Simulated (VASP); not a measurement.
Here is a VASP 6.6.1 calculation.

File INCAR:

```
  PREC = Accurate
  ENCUT = 520
  EDIFF = 1E-6
  ISMEAR = -1
  SIGMA = 0.02
  LREAL = Auto
  LASPH = True
  NELM = 120
  ALGO = Normal
  ISIF = 2
  LWAVE = False
  LCHARG = False
  GGA = PE
  NBANDS = 60
  GGA_COMPAT = False
```

Contents of KPOINTS:

```
Automatic mesh
0
Gamma
  1 1 1
```

POSCAR

```
H22C6O5
1.0
    7.1465690000      0.0000000000      0.0000000000
    0.0000000000      7.1465690000      0.0000000000
    0.0000000000      0.0000000000      7.1465690000
C O H
6 5 22
Direct
    0.9537583699      0.7853139038      0.2918743246
    0.8806463633      0.7547118065      0.0914844592
    1.0133953790      0.2808200690      0.6580360450
    0.3322433464      0.4636630529      0.1425299329
    0.7280276731      0.2539820157      0.1527026465
    0.3933775774      0.6739177919      0.6583298923
    0.6765204394      0.7606307306      0.0830748293
    1.1638731817      0.1373246379      0.6468418622
    0.1855155950      0.3280595206      0.1043157913
    0.5938234137      0.1242274440      0.2186223907
    0.4926000155      0.8376327158      0.7318476880
    0.6304703698      0.7664237202     -0.0476452407
    0.9413048415      0.8563270011      0.0001259346
    0.9177410867      0.6190662960      0.0438951894
    1.1079022675      0.7689983823      0.2896494808
    0.8925821608      0.9038183218      0.3649163676
    0.9148445919      0.6556432884      0.3573183160
    0.9339166809      0.2392056944      0.5368310304
    1.2596114303      0.1767001760      0.7351779574
    0.9374288557      0.2497841971      0.7890919405
    1.0702618277      0.4255888385      0.6621778926
    0.4006398035      0.4559250740      0.2724524174
    0.2319854464      0.2150542449      0.1567325524
    0.4299825553      0.4848900221      0.0289649481
    0.2586835725      0.6045418438      0.1402771036
    0.7934296863      0.3467817914      0.2545837030
    0.6181147905      0.0033582548      0.1520729738
    0.8331410499      0.1693819790      0.0617359183
    0.6433996509      0.3463620095      0.0469875824
    0.4870449022      0.5670273386      0.6129934518
    0.5383002669      0.9179509776      0.6298966679
    0.2983669506      0.6332829082      0.7659899457
    0.3141927266      0.7068566749      0.5332628846
```

Potentials or basis: VASP PAW PBE potentials, release 64 (C, O, H).

Run with:

```sh
$ cat potpaw_PBE.64/C/POTCAR potpaw_PBE.64/O/POTCAR potpaw_PBE.64/H/POTCAR > POTCAR
$ mpirun -np 1 vasp_gam > vasp.out
```

(1) Predict the pressure.

(2) Predict the largest force.

(3) What does it give for the band gap on the k mesh?

## Answers

(1) 0.3 GPa.

(2) 3.687 eV/Å.

(3) 4.47 eV.

Caveat: the k points lie up to 0.88 Å⁻¹ apart; the atoms stand as in a frame of molecular dynamics.

Timing: the PBE single point behind this (33 atoms in its input) took 65 s of wall time on one MPI rank of Intel Xeon (Emerald Rapids). The host was shared with other jobs, which can slow a run.
